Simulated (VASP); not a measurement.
Set up this calculation in VASP 6.6.1, as the native input.

- Task: single point
- Functional: PBE
- Potentials or basis: VASP PAW PBE potentials, release 64 (W_sv, Se)
- Cutoff: 520 eV
- k mesh: 12 × 12 × 2
- Occupations: gaussian, width 0.02 eV
- Spin: no spin polarisation
- Dipole correction: no
- Further INCAR settings: ALGO = Normal; EDIFF = 1e-07; NBANDS = 35

The structure of WSe2 lies in POSCAR:

```
WSe2
1.0
    3.2877768125      0.0000000000      0.0000000000
   -1.6438884063      2.8472982416      0.0000000000
    0.0000000000      0.0000000000     15.3564162804
W Se
2 4
Direct
    0.6666666667      0.3333333333      0.7500000000
    0.3333333333      0.6666666667      0.2500000000
    0.3333333333      0.6666666667      0.8600844506
    0.6666666667      0.3333333333      0.3600844506
    0.3333333333      0.6666666667      0.6399155494
    0.6666666667      0.3333333333      0.1399155494
```

This cell differs from its parent crystal: biaxial strain in the a-b plane: -1.0 %, then relaxed in part.

The input as run:

INCAR

```
SYSTEM = WSe2
PREC = Accurate ; ENCUT = 520
EDIFF = 1E-7 ; ISMEAR = 0
SIGMA = 0.02 ; LREAL = .FALSE.
LASPH = .TRUE. ; NELM = 60
ALGO = Normal ; ISIF = 2
LWAVE = .FALSE. ; LCHARG = .FALSE.
GGA = PE ; NBANDS = 35
```

KPOINTS

```
regular mesh
0
G
  12 12 2
  0 0 0
```

Potentials or basis: VASP PAW PBE potentials, release 64 (W_sv, Se).

Launch:

```bash
$ cat potpaw_PBE.64/W_sv/POTCAR potpaw_PBE.64/Se/POTCAR > POTCAR
$ mpirun -np 1 vasp_std > vasp.out
```

It gave:

| Item | Value |
| --- | --- |
| Pressure | 1.5 GPa |
| Largest force | 0.046 eV/Å |
| Band gap on the k mesh | 1.42 eV (least direct gap 1.65 eV) |

Caveat: the cell differs from its parent crystal (biaxial strain in the a-b plane: -1.0 %, then relaxed in part); spin-orbit coupling is left out, which moves the levels of the heavy elements; this functional lacks dispersion, which binds layers or chains, so the pressure and a relaxed spacing across them are unreliable.

It took 4.7 min on 1 thread of Oxide Virtual Turin-like Processor, with other jobs on the host, peak memory 0.3 GiB.
